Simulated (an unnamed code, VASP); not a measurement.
Mn in VASP and in the unnamed code

INCAR

```
PREC = Accurate ; ENCUT = 520
EDIFF = 1E-6 ; ISMEAR = 0
SIGMA = 0.05 ; LREAL = False
LASPH = True ; NELM = 150
ALGO = Normal ; ISIF = 2
LWAVE = False ; LCHARG = False
ISPIN = 2 ; MAGMOM = 3.5 -3.5
LORBIT = 11 ; LMAXMIX = 4
GGA = PE ; NBANDS = 24
```

KPOINTS

```
Automatic mesh
0
Gamma
  20 20 10
```

The input POSCAR:

```
Mn
1.0
    2.4814288107      0.0000000000      0.0000000000
   -1.2407144054      2.1489803878      0.0000000000
    0.0000000000      0.0000000000      4.0135258042
Mn
2
Direct
    0.3333333333      0.6666666667      0.7500000000
    0.6666666667      0.3333333333      0.2500000000
```

Input for the unnamed code:

```yaml
crystal:
  lattice:
    - [2.4814288107, 0.0, 0.0]
    - [-1.2407144054, 2.1489803878, 0.0]
    - [0.0, 0.0, 4.0135258042]
  atoms:
    - { symbol: Mn, position: [0.3333333333, 0.6666666667, 0.75], spin: 3.5 }
    - { symbol: Mn, position: [0.6666666667, 0.3333333333, 0.25], spin: -3.5 }
basis:
  ecutwfc: 420
  ecutrho_ratio: 4
kpoints:
  mp_grid: { grid: [20, 20, 10] }
hamiltonian:
  xc: pbe
scf:
  occupations: { method: gaussian, width: 0.05 }
output:
  forces: true
  stress: true
  eigenvalues: true
  populations: true
magnetization:
  spin_polarized: true
```

Alike in both runs: task single point; functional PBE; k mesh 20 × 20 × 10; occupations gaussian, width 0.05 eV; collinear spin.

|  | VASP | unnamed code |
| --- | --- | --- |
| version | VASP 6.6.1 | unnamed code |
| potentials or method | VASP PAW PBE potentials, release 64 (Mn_pv) | scalar-relativistic, plane waves, PAW |
| plane-wave cutoff (eV) | 520 | 420 |
| valence electrons in the cell | 26 | 30 |

```csv
,VASP,unnamed code,unnamed code less VASP
gap on the k mesh at the Fermi level (eV),none,none,-
pressure (GPa),1.2,1.1,-0.03
"traceless stress, the component that is largest in VASP (GPa)",0.44,0.45,+0.008
net moment per atom (μB),0.00,0.00,0.000
size of the moment on the site where the two differ most (μB),0.49,0.44,-0.045
```

Site moments also hang on the region over which each program counts them. A gap of «none» marks a metal or a gap that the smearing closes. With one functional, cell and mesh, what is left measures potentials, basis and numerics. VASP's potentials hold 26 valence electrons a cell and the unnamed code's 30, so a difference there can come from the potentials and not from the codes.
